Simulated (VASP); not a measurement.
Wanted: the native input for a VASP 6.6.1 run.

```yaml
Task: single point
Functional: PBE
Potentials_or_basis: VASP PAW PBE potentials, release 64 (Bi_d, H)
Cutoff: 500 eV
k_mesh: 6 × 6 × 6
Occupations: gaussian, width 0.1 eV
Spin: no spin polarisation
Dipole_correction: no
Further_INCAR_settings: ALGO = Normal; EDIFF = 1e-06; NBANDS = 18
```

The structure of BiH4 lies in POSCAR:

```
BiH4
1.0
   -2.4566357105      2.4566357105      2.4566357105
    2.4566357105     -2.4566357105      2.4566357105
    2.4566357105      2.4566357105     -2.4566357105
Bi H
1 4
Direct
    0.0000000000      0.0000000000      0.0000000000
    0.5000000000      0.5000000000      0.5000000000
    0.0000000000      0.0000000000      0.5000000000
    0.0000000000      0.5000000000      0.0000000000
    0.5000000000      0.0000000000      0.0000000000
```

The cell was generated, and may not be a known phase.

The input as run:

INCAR

```
SYSTEM = BiH4
ALGO     = Normal         ! electronic algorithm
EDIFF    = 1E-6           ! SCF threshold, eV
ENCUT    = 500            ! plane-wave cutoff, eV
GGA      = PE             ! functional
GGA_COMPAT= .FALSE.      
ISIF     = 2              ! what is computed and relaxed
ISMEAR   = 0              ! smearing method
LASPH    = .TRUE.         ! aspherical terms in the spheres
LCHARG   = .TRUE.         ! write CHGCAR
LELF     = .TRUE.         ! ELF
LREAL    = .FALSE.        ! projectors in reciprocal space
LVHAR    = .TRUE.       
LWAVE    = .FALSE.        ! write WAVECAR
NBANDS   = 18             ! bands
NELM     = 120            ! most SCF steps
PREC     = Accurate       ! precision mode
SIGMA    = 0.1            ! smearing width, eV
```

KPOINTS

```
k-points
0
G
  6 6 6
  0 0 0
```

Potentials or basis: VASP PAW PBE potentials, release 64 (Bi_d, H).

Command:

```sh
$ cat potpaw_PBE.64/Bi_d/POTCAR potpaw_PBE.64/H/POTCAR > POTCAR
$ mpirun -np 1 vasp_std > vasp.out
```

It gave:

* Pressure: -0.2 GPa
* Band gap on the k mesh: zero (an odd number of electrons rules out a gap without spin polarisation)

Caveat: spin-orbit coupling is left out, which moves the levels of the heavy elements; an odd number of electrons without spin polarisation forces a metal; a magnetic or distorted state may lie lower.

Run time: 13 s on 1 thread of Intel Xeon 8481C (shared host), peak memory 0.18 GiB.
